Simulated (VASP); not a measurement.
# Al64O (a cell with a defect) in VASP: a series of runs, part 4 of 4

VASP 6.6.1.

### 5 Single point, PBE

File INCAR:

```
PREC = Accurate ; ENCUT = 520
EDIFF = 1E-7 ; ISMEAR = 1
SIGMA = 0.1 ; LREAL = Auto
LASPH = T ; NELM = 60
ALGO = Normal ; ISIF = 2
LWAVE = F ; LCHARG = T
GGA = PE ; LELF = T
LVHAR = T ; NBANDS = 137
LUSENCCL = F
```

File KPOINTS:

```
regular mesh
0
Gamma
  2 2 2
```

File POSCAR:

```
Al64O
1.0
    0.0000000000      8.0778592000      8.0778592000
    8.0778592000      0.0000000000      8.0778592000
    8.0778592000      8.0778592000      0.0000000000
Al O
64 1
Direct
    0.0010761515     -0.0016323632     -0.0000746485
    0.0006040586      0.0003083119      0.2492518686
    0.0000877089      0.0021741528      0.4985197687
    0.0006057917      0.0003076929      0.7491210666
   -0.0009972939      0.2484530802      0.0010117780
    0.0001024405      0.2495831445      0.2510933219
    0.0000810858      0.2495845681      0.4985266393
   -0.0010048454      0.2484480046      0.7508304923
   -0.0010281189      0.5019139229      0.0010266334
    0.0005978069      0.5001758387      0.2492660432
   -0.0010393224      0.5019160894      0.4973963275
   -0.0150483559      0.5054985979      0.7544316321
    0.0010724995      0.7509903738     -0.0000775577
    0.0010811652      0.7509833175      0.2473122458
   -0.0010250860      0.7520901701      0.4973928612
   -0.0010091164      0.7520838566      0.7508273355
    0.2510867607     -0.0030688205      0.0017471832
    0.2506902448      0.0003190821      0.2492599153
    0.2506950109      0.0003145635      0.4990276384
    0.2510828612     -0.0030791574      0.7495211107
    0.2524041271      0.2484558037      0.0010067024
    0.2506860357      0.2500811725      0.2492747707
    0.2524100073      0.2484431147      0.4974293808
    0.2560645647      0.2344205876      0.7543916462
    0.2510824279      0.5005750162      0.0017692188
    0.2510626825      0.5005733450      0.2459024044
    0.2560083617      0.5054961220      0.4833881606
    0.2559925778      0.5054731580      0.7544308274
    0.2521673688      0.7497458609     -0.0013085769
    0.2510595877      0.7528441446      0.2458786358
    0.2524010941      0.7520742006      0.4974100687
    0.2510825517      0.7528261324      0.7495156019
    0.5014874486     -0.0016332298     -0.0000726678
    0.4997858220      0.0005391899      0.2494772996
    0.5014888722     -0.0016174459      0.4995074066
    0.5033563224     -0.0030868946      0.7495056982
    0.5014836728      0.2505535749     -0.0000633212
    0.5014864582      0.2505538844      0.2473201068
    0.5026073616      0.2484493045      0.4974121733
    0.5025998720      0.2484538230      0.7508202173
    0.5002634857      0.5016460302     -0.0012978686
    0.5033415289      0.5005618320      0.2458870538
    0.5025959725      0.5019180701      0.4973932326
    0.5033301397      0.5005817630      0.7495030366
    0.5002509823      0.7497402282     -0.0012864795
    0.5014938859      0.7509941495      0.2473092128
    0.5015005708      0.7510133378      0.4994711965
    0.5002604527      0.7497435088      0.7505949720
    0.7510328355      0.0005344857     -0.0017787510
    0.7510324641      0.0005336191      0.2494846035
    0.7508509804      0.0002974179      0.4990139590
    0.7508397151      0.0003063312      0.7491287419
    0.7488705052      0.2505722680     -0.0000794146
    0.7508421910      0.2500800583      0.2492496403
    0.7526603088      0.2495867965      0.4985161167
    0.7508338967      0.2500895906      0.7491177242
    0.7474485319      0.5005702501      0.0017695282
    0.7508332158      0.5001968838      0.2492552730
    0.7508327206      0.5001932938      0.4990157541
    0.7474348525      0.5005791015      0.7495121356
    0.7488734144      0.7509780562     -0.0000805907
    0.7510489289      0.7492969796      0.2494686340
    0.7488789852      0.7509853601      0.4995137821
    0.7474554644      0.7528268133      0.7495125689
    0.1882311838      0.4377107737      0.6866523497
```

The run is started by

```
> cat potpaw_PBE.64/Al/POTCAR potpaw_PBE.64/O/POTCAR > POTCAR
> mpirun -np 1 vasp_std > vasp.out
```

It took 9.3 min on 1 × NVIDIA H100 80GB with 1 thread of AMD EPYC 7R13 (Zen 3), shared host; peak memory 2.3 GiB.

The run converged. Its results:

```
Free energy            : -247.8527 eV
Pressure               : 0.7 GPa
Largest force          : 0.028 eV/Å
Band gap on the k mesh : zero (bands 99 and 100 overlap by 0.84 eV)
```

Forces on the atoms (eV/Å):
```
Al  -0.002  0.001 -0.001
Al   0.001 -0.001 -0.001
Al  -0.001 -0.001  0.001
Al   0.000  0.000 -0.001
Al   0.000 -0.003  0.003
Al  -0.001 -0.001  0.001
Al   0.000  0.002  0.002
Al   0.004  0.000  0.004
Al   0.000 -0.002  0.004
Al   0.000 -0.001  0.000
Al   0.001  0.001  0.003
Al   0.015 -0.014 -0.017
Al   0.000 -0.001 -0.001
Al   0.003  0.000 -0.002
Al  -0.002  0.005 -0.002
Al  -0.005  0.003 -0.001
Al   0.001 -0.003  0.002
Al   0.000  0.001  0.000
Al   0.000 -0.001  0.002
Al   0.004 -0.001  0.003
Al   0.000 -0.003  0.003
Al   0.002  0.000 -0.003
Al   0.002  0.000  0.002
Al  -0.014  0.013 -0.014
Al  -0.006 -0.004 -0.004
Al   0.002  0.004 -0.003
Al  -0.016 -0.016  0.015
Al   0.014  0.016  0.016
Al   0.003 -0.002 -0.004
Al   0.000  0.006 -0.006
Al  -0.002  0.001 -0.002
Al  -0.004 -0.001 -0.005
Al  -0.002  0.003  0.000
Al   0.001 -0.002 -0.001
Al  -0.004  0.002  0.000
Al   0.003 -0.002  0.001
Al  -0.002 -0.001  0.000
Al   0.001  0.002  0.000
Al   0.002 -0.003  0.001
Al   0.003 -0.004  0.000
Al  -0.002  0.000  0.000
Al   0.002  0.002 -0.002
Al   0.003 -0.002 -0.001
Al  -0.003 -0.003 -0.005
Al   0.001  0.003  0.004
Al   0.001  0.002  0.001
Al  -0.001 -0.001  0.002
Al  -0.003 -0.001  0.003
Al   0.001 -0.001  0.003
Al   0.002  0.000  0.003
Al   0.001 -0.002  0.002
Al  -0.001  0.000  0.000
Al   0.000  0.001  0.000
Al   0.002  0.000 -0.004
Al   0.001 -0.002 -0.002
Al   0.003  0.000 -0.004
Al  -0.006  0.002  0.004
Al  -0.001  0.000 -0.001
Al   0.001 -0.001  0.002
Al  -0.003  0.005  0.003
Al   0.001  0.001  0.001
Al   0.003  0.000 -0.002
Al  -0.001 -0.002  0.001
Al  -0.004  0.004  0.001
O    0.000  0.002 -0.002
```

Levels at points of the mesh, in eV from the Fermi level:
```csv
k point,band 94,band 95,band 96,band 97,band 98,band 99,band 100,band 101,band 102,band 103
"(0.00, 0.00, 0.00)",-0.83,-0.83,-0.83,-0.82,-0.82,-0.82,-0.80,-0.80,-0.40,-0.40
"(0.50, 0.00, 0.00)",-0.44,0.02,0.02,0.03,0.04,0.04,0.06,0.07,0.07,0.08
"(0.00, 0.50, 0.00)",-0.44,0.02,0.02,0.03,0.04,0.04,0.06,0.07,0.07,0.08
"(0.00, 0.00, 0.50)",-0.43,0.02,0.02,0.03,0.04,0.04,0.06,0.07,0.07,0.08
"(0.50, 0.50, 0.50)",-0.43,0.02,0.02,0.03,0.04,0.04,0.06,0.07,0.07,0.08
"(0.50, 0.50, 0.00)",-0.48,-0.48,-0.44,-0.43,-0.42,-0.42,-0.39,-0.25,-0.25,0.12
"(0.00, 0.50, 0.50)",-0.48,-0.48,-0.44,-0.43,-0.42,-0.42,-0.39,-0.25,-0.25,0.12
"(0.50, 0.00, 0.50)",-0.48,-0.48,-0.44,-0.43,-0.42,-0.42,-0.39,-0.25,-0.25,0.12
```

### 6 Single point, PBE

File INCAR:

```
ALGO = Normal
EDIFF = 1E-6
ENCUT = 520
GGA = PE
ISIF = 2
ISMEAR = 1
LASPH = True
LCHARG = False
LREAL = Auto
LUSENCCL = False
LWAVE = False
NBANDS = 137
NELM = 80
PREC = Accurate
SIGMA = 0.1
```

File KPOINTS:

```
k-points
0
Gamma
  4 4 4
```

File POSCAR:

```
Al64O
1.0
    0.0000000000      8.0778592000      8.0778592000
    8.0778592000      0.0000000000      8.0778592000
    8.0778592000      8.0778592000      0.0000000000
Al O
64 1
Direct
    0.0013778700     -0.0004691900     -0.0008052300
   -0.0003766400      0.0017125900      0.2487779500
   -0.0022047500      0.0030767900      0.4992110400
   -0.0003819900      0.0017108100      0.7491859000
   -0.0003891900      0.2491079600      0.0013748600
    0.0008364700      0.2503195300      0.2499724100
    0.0008238800      0.2503198900      0.4981691400
   -0.0003926100      0.2491059700      0.7492033600
   -0.0021987500      0.4995487400      0.0027485000
    0.0008452700      0.4984880100      0.2499810800
   -0.0021875800      0.4995489500      0.4991952200
   -0.0014252700      0.4981955000      0.7512619800
   -0.0003810000      0.7495302000      0.0013758300
   -0.0003804900      0.7495286000      0.2487715300
   -0.0013935300      0.7515843400      0.4978372300
   -0.0014102900      0.7515874500      0.7512734200
    0.2504222000     -0.0002548900     -0.0005361500
    0.2500659500      0.0030665100      0.2469567900
    0.2500643700      0.0030777800      0.4992043200
    0.2504246300     -0.0002485700      0.7496750000
    0.2500549200      0.2472928600      0.0027491700
    0.2490141200      0.2503283900      0.2499704100
    0.2500527600      0.2472968200      0.4991892400
    0.2487009400      0.2480604800      0.7512627800
    0.2500506800      0.4995495400      0.0027456000
    0.2500567600      0.4995476500      0.2469639300
    0.2450782500      0.4945473200      0.4942460800
    0.2450839100      0.4945515700      0.7654282700
    0.2504234500      0.7499883800     -0.0005425400
    0.2487073300      0.7515707800      0.2477541100
    0.2450614300      0.7657470900      0.4942494700
    0.2487021200      0.7515828900      0.7512721700
    0.5005213300     -0.0002512900     -0.0005438900
    0.5000380900      0.0017180800      0.2487676200
    0.5005328800     -0.0002420300      0.4995611500
    0.5010115800     -0.0020209500      0.7501479800
    0.5000443900      0.2491070000      0.0013804800
    0.5000427300      0.2491071900      0.2487639100
    0.5021045300      0.2480918000      0.4978309200
    0.5021058400      0.2480790700      0.7512695700
    0.5005046700      0.4999136400     -0.0005503800
    0.5020909200      0.4982010300      0.2477433700
    0.5162745100      0.4945402100      0.4942434900
    0.5020954700      0.4981965500      0.7512694200
    0.5010224700      0.7505238700     -0.0024262400
    0.5020990800      0.7515741300      0.2477626500
    0.5020989400      0.7515799500      0.4978420200
    0.5010166400      0.7505182400      0.7501571700
    0.7500451400     -0.0004580600     -0.0008073400
    0.7500576800     -0.0004560000      0.2504995900
    0.7502814900     -0.0002385600      0.4995699600
    0.7502753700     -0.0002403700      0.7496803000
    0.7500324200      0.2508843600     -0.0008143100
    0.7522320200      0.2491065400      0.2487611500
    0.7535899800      0.2472865700      0.4992055500
    0.7522264100      0.2491026000      0.7492017400
    0.7502602800      0.4999187000     -0.0005465800
    0.7535764200      0.4995508000      0.2469584800
    0.7535806700      0.4995568000      0.4992038300
    0.7502635900      0.4999230400      0.7496665300
    0.7502646300      0.7500028500     -0.0005458700
    0.7522317100      0.7495330000      0.2487641700
    0.7502779600      0.7500118700      0.4995624400
    0.7484646700      0.7505145600      0.7501550800
    0.3128816000      0.5623525600      0.5620337100
```

Potentials or basis: VASP PAW PBE potentials, release 64 (Al, O).

The run is started by

```
> cat potpaw_PBE.64/Al/POTCAR potpaw_PBE.64/O/POTCAR > POTCAR
> mpirun -np 1 vasp_std > vasp.out
```

OUTCAR:

```text
EDIFF = 1E-6
   ENCUT = 520
   GGA = PE
   ISIF = 2
   ISMEAR = 1
   LASPH = True
   LREAL = Auto
   NELM = 80
   PREC = Accurate

 ion  position               nearest neighbor table
   1  0.001  1.000  0.999-  20 2.85  17 2.85  29 2.85   8 2.85   5 2.85  14 2.85  13 2.85   2 2.85
                             4 2.85  50 2.87  49 2.87  53 2.87
   2  1.000  0.002  0.249-  54 2.83   5 2.83  15 2.85  30 2.85  50 2.85   1 2.85   6 2.85  17 2.86
                            51 2.86   3 2.86  18 2.86  14 2.88
   3  0.998  0.003  0.499-  31 2.77  55 2.79   7 2.84   6 2.84  51 2.84  52 2.84   2 2.86   4 2.86
                            15 2.88  16 2.88  18 2.88  19 2.88
   4  1.000  0.002  0.749-  56 2.83   8 2.83  16 2.85  32 2.85  49 2.85   1 2.85   7 2.85  52 2.86
                            20 2.86   3 2.86  19 2.86  13 2.88
   5  1.000  0.249  0.001-  54 2.83   2 2.83  12 2.85  24 2.85   1 2.85  53 2.85   6 2.85  57 2.86
                            17 2.86   9 2.86  21 2.86   8 2.88
   6  0.001  0.250  0.250-  10 2.84  22 2.84   7 2.84  21 2.84   9 2.84  55 2.84   3 2.84  18 2.84
                            58 2.84   2 2.85   5 2.85  54 2.85
   7  0.001  0.250  0.498-  10 2.84   6 2.84  22 2.84  23 2.84  55 2.84  11 2.84   3 2.84  59 2.84
                            19 2.84   4 2.85  56 2.85   8 2.85
   8  1.000  0.249  0.749-  56 2.83   4 2.83  24 2.85  12 2.85  53 2.85   1 2.85   7 2.85  60 2.86
                            20 2.86  11 2.86  23 2.86   5 2.88
   9  0.998  0.500  0.003-  28 2.77  58 2.79  10 2.84   6 2.84  61 2.84  57 2.84  13 2.86   5 2.86
[... 96 lines left out ...]
                            64 2.86  54 2.86   5 2.86  61 2.86
  58  0.754  0.500  0.247-  43 2.77   9 2.79   6 2.84  10 2.84  61 2.84  57 2.84  62 2.86  54 2.86
                            46 2.88  42 2.88  59 2.88  55 2.88
  59  0.754  0.500  0.499-  43 2.77  11 2.79   7 2.84  10 2.84  63 2.84  60 2.84  62 2.86  56 2.86
                            47 2.88  44 2.88  58 2.88  55 2.88
  60  0.750  0.500  0.750-  44 2.84  12 2.84  59 2.84  11 2.84  53 2.85  41 2.85  57 2.85  48 2.86
                            64 2.86  56 2.86   8 2.86  63 2.86
  61  0.750  0.750  0.999-  46 2.84  16 2.84  58 2.84   9 2.84  49 2.85  33 2.85  52 2.85  45 2.86
                            64 2.86  62 2.86  13 2.86  57 2.86
  62  0.752  0.750  0.249-  13 2.83  14 2.83  47 2.85  46 2.85  49 2.85  50 2.85  10 2.85  61 2.86
                            63 2.86  59 2.86  58 2.86  34 2.88
  63  0.750  0.750  0.500-  15 2.84  47 2.84  59 2.84  11 2.84  50 2.85  35 2.85  51 2.85  48 2.86
                            64 2.86  62 2.86  14 2.86  60 2.86
  64  0.748  0.751  0.750-  45 2.83  48 2.83  36 2.83  52 2.86  51 2.86  60 2.86  63 2.86  61 2.86
[... 306 lines left out ...]
  ---------------------------------------------------
  ext. energy  EPLUGINS =         0.00000000
  ---------------------------------------------------
  free energy    TOTEN  =      -248.31388641 eV

  energy without entropy =     -248.30520234  energy(sigma->0) =     -248.31099172

 E-fermi :   8.1330     XC(G=0): -10.2344

 val. band max:        8.1258106451   @ k =   0.2500   0.0000   0.2500
 cond. band min:       8.1348899778   @ k =  -0.2500   0.5000   0.2500
 fundamental gap:      0.0090793327
 Fermi energy:         8.1329940512

 k-point     1 :       0.0000    0.0000    0.0000
  band No.  band energies     occupation
      1     -13.1721      2.00000
      2      -3.0385      2.00000
      3      -1.5077      2.00000
      4      -1.5076      2.00000
      5      -1.5074      2.00000
      6      -1.4439      2.00000
[... 2725 lines left out ...]
    110       8.8390     -0.00000
    111       9.0450     -0.00000

 [... further k-points ...]

 [bands above 111 left out]

------------------------ aborting loop because EDIFF is reached ----------------------------------------

  FORCE on cell =-STRESS in cart. coord.  units (eV):
  Direction    XX          YY          ZZ          XY          YZ          ZX
  --------------------------------------------------------------------------------------
  -------------------------------------------------------------------------------------
  Total        4.7946328      4.7884765      4.7909882      0.0055927     -0.0092808      0.0075838
  in kB        7.2869720      7.2776155      7.2814329      0.0084999     -0.0141052      0.0115260
  external PRESSURE =       7.2820068 kB  Pullay stress =       0.0000000 kB

 VOLUME and BASIS-vectors are now :
 -----------------------------------------------------------------------------
  energy-cutoff  :      520.00
  volume of cell :     1054.19
      direct lattice vectors                 reciprocal lattice vectors
     0.000000000  8.077859200  8.077859200    -0.061897588  0.061897588  0.061897588
     8.077859200  0.000000000  8.077859200     0.061897588 -0.061897588  0.061897588
     8.077859200  8.077859200  0.000000000     0.061897588  0.061897588 -0.061897588

 POSITION                                       TOTAL-FORCE (eV/Angst)
 -----------------------------------------------------------------------------------
     16.14542      8.08248      8.08520         0.014073     -0.016157     -0.014922
      2.02343     10.08441      8.08865        -0.033831      0.016263     -0.035451
      4.05741     12.09261      8.08490        -0.033575      0.032207      0.012988
      6.06564     14.12659      8.08859        -0.016027      0.033223     -0.035715
      2.02336      8.08582     10.08697        -0.033740     -0.035837      0.015911
      4.04129      2.02600      2.02880        -0.018186     -0.018225     -0.017138
[... 57 lines left out ...]
     12.12220     12.10564     12.10854        -0.073116      0.074269      0.073270
      9.08263      7.06744      7.07002         0.001003     -0.000236     -0.001919
 -----------------------------------------------------------------------------------
    total drift:                                0.014120     -0.010025     -0.008533

  FREE ENERGIE OF THE ION-ELECTRON SYSTEM (eV)
  ---------------------------------------------------
  free  energy   TOTEN  =      -248.3138864081 eV

  energy  without entropy=     -248.3052023396  energy(sigma->0) =     -248.31099172
```

stdout:

```text
Offloading initialized ...    1 GPUs detected
 POSCAR found type information on POSCAR AlO
 POSCAR found :  2 types and      65 ions
 scaLAPACK will be used selectively (only on CPU)
 LDA part: xc-table for (Slater+PW92), standard interpolation
 POSCAR, INCAR and KPOINTS ok, starting setup
 FFT: planning ... GRIDC
 FFT: planning ... GRID_SOFT
 FFT: planning ... GRID
 WAVECAR not read
 entering main loop
```

It took 24 min on 1 × NVIDIA H100 80GB with 1 thread of AMD EPYC 7R13 (Zen 3), shared host; peak memory 4 GiB.

Results:

| Item | Value |
| --- | --- |
| Free energy | -248.3139 eV |
| Pressure | 0.7 GPa |
| Largest force | 0.127 eV/Å |
| Band gap on the k mesh | zero (bands 99 and 100 overlap by 0.99 eV) |

Forces in eV/Å, atoms in the order of the input:
```
Al   0.014 -0.016 -0.015
Al  -0.034  0.016 -0.035
Al  -0.034  0.032  0.013
Al  -0.016  0.033 -0.036
Al  -0.034 -0.036  0.016
Al  -0.018 -0.018 -0.017
Al   0.017  0.019 -0.017
Al   0.034  0.033  0.017
Al  -0.033  0.013  0.032
Al   0.017 -0.018  0.019
Al  -0.012  0.033  0.033
Al   0.006 -0.006  0.054
Al  -0.016 -0.036  0.033
Al   0.034  0.016  0.033
Al   0.008  0.054 -0.007
Al  -0.055 -0.007 -0.008
Al  -0.003 -0.003 -0.001
Al   0.015  0.036 -0.035
Al  -0.036 -0.015 -0.035
Al   0.002  0.004 -0.001
Al   0.014 -0.034  0.036
Al  -0.019  0.023  0.021
Al   0.035 -0.014  0.036
Al  -0.007  0.008  0.054
Al  -0.036 -0.034 -0.015
Al   0.034  0.036 -0.015
Al   0.040  0.040  0.040
Al  -0.041 -0.038  0.039
Al   0.002 -0.003  0.004
Al  -0.006  0.054  0.008
Al  -0.041  0.040 -0.039
Al  -0.054  0.007  0.007
Al  -0.002  0.001  0.002
Al  -0.034  0.033 -0.017
Al   0.001  0.004  0.001
Al   0.070 -0.070  0.073
Al  -0.035 -0.019  0.033
Al   0.017  0.032  0.033
Al   0.053  0.008 -0.006
Al  -0.008 -0.052 -0.006
Al   0.000  0.002  0.003
Al   0.052 -0.005  0.008
Al   0.040 -0.037 -0.038
Al   0.005 -0.053  0.008
Al   0.070  0.073 -0.070
Al  -0.008 -0.006 -0.052
Al   0.006  0.008 -0.052
Al  -0.073 -0.071 -0.071
Al   0.016  0.016  0.015
Al  -0.016 -0.018  0.016
Al  -0.001 -0.002 -0.004
Al   0.002  0.002 -0.004
Al  -0.016  0.016 -0.017
Al   0.019 -0.033 -0.033
Al   0.037 -0.038  0.013
Al   0.035 -0.018 -0.034
Al  -0.002 -0.004 -0.001
Al   0.036  0.013 -0.038
Al  -0.013 -0.037 -0.037
Al   0.003  0.003 -0.001
Al   0.002 -0.004  0.003
Al   0.035 -0.034 -0.018
Al   0.004 -0.002  0.001
Al  -0.073  0.074  0.073
O    0.001  0.000 -0.002
```

### 7 The runs side by side

```csv
cell,k mesh,gap on the mesh (eV),pressure (GPa),largest force (eV/Å)
"as given, atomic positions A",2 × 2 × 2,none,0.7,0.01
"as given, atomic positions B",2 × 2 × 2,none,0.7,0.03
"as given, atomic positions A",4 × 4 × 4,none,0.7,0.13
```

Alike in all rows: task single point; level PBE; potentials or basis VASP PAW PBE potentials, release 64 (Al, O); no spin polarisation; cutoff (eV) 520; smearing methfessel-paxton 0.1 eV.

Absolute energies hang on the potentials; compare differences alone.

The gap in the log of VASP goes by the Fermi energy; the results here count the filled bands.